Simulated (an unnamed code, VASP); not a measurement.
SiC: VASP beside the unnamed code

Contents of INCAR:

```
SYSTEM = SiC
  PREC = Accurate
  ENCUT = 520
  EDIFF = 1E-6
  ISMEAR = 0
  SIGMA = 0.02
  LREAL = .False.
  LASPH = .True.
  NELM = 120
  ALGO = Normal
  ISIF = 2
  LWAVE = .False.
  LCHARG = .False.
  LDIPOL = .True.
  IDIPOL = 3
  DIPOL = 0.5 0.5 0.500
  GGA = PE
  IVDW = 12
  NBANDS = 11
  GGA_COMPAT = .False.
  NELMDL = -8
```

The input KPOINTS:

```
Automatic mesh
0
Gamma
  9 9 1
  0 0 0
```

The input POSCAR:

```
SiC
1.0
    3.0160000000      0.0000000000      0.0000000000
   -1.5080000000      2.6119326178      0.0000000000
    0.0000000000      0.0000000000     28.0000000000
C Si
1 1
Direct
    0.3333333333      0.6666666667      0.5025535714
    0.6666666667      0.3333333333      0.4974464286
```

Input for the unnamed code:

```yaml
crystal:
  lattice:
    - [3.016, 0.0, 0.0]
    - [-1.508, 2.6119326178, 0.0]
    - [0.0, 0.0, 28.0]
  atoms:
    - { symbol: C, position: [0.3333333333, 0.6666666667, 0.5025535714] }
    - { symbol: Si, position: [0.6666666667, 0.3333333333, 0.4974464286] }
  periodic: [true, true, false]
basis:
  ecutwfc: 420
kpoints:
  mp_grid: { grid: [9, 9, 1] }
hamiltonian:
  xc: pbe
  dispersion: d3bj
scf:
  occupations: { method: gaussian, width: 0.02 }
output:
  forces: true
  stress: true
  eigenvalues: true
```

Alike in both runs: task single point; functional PBE; dispersion D3(BJ); k mesh 9 × 9 × 1; occupations gaussian, width 0.02 eV; no spin polarisation.

```csv
,VASP,unnamed code
version,VASP 6.6.1,unnamed code
potentials or method,"VASP PAW PBE potentials, release 64 (C, Si), cutoff 520 eV","scalar-relativistic, plane waves, PAW"
valence electrons in the cell,8,8
```

```tsv
	VASP	unnamed code	unnamed code less VASP
gap on the k mesh at the Fermi level (eV)	2.60	2.61	+0.010
least direct gap on the mesh (eV)	2.66	2.67	+0.011
rms of the force components (eV/Å)	0.417	0.412	-0.0047
```

Atom by atom the forces differ by 0.005 eV/Å (rms over components).

Time and hardware:

- unnamed code: 1.1 s of wall time on 4 threads of an Intel Xeon 6975P-C (Granite Rapids), started by `dft run input.yaml --threads 4 --pin off --max-ram 12288MiB --backend cpu --events-out ev --progress --plain --runs-dir out`.

Each time is that of a single run on a host shared with other jobs, which can slow it. A time includes anything else that the run computed. The unnamed code was a development build.
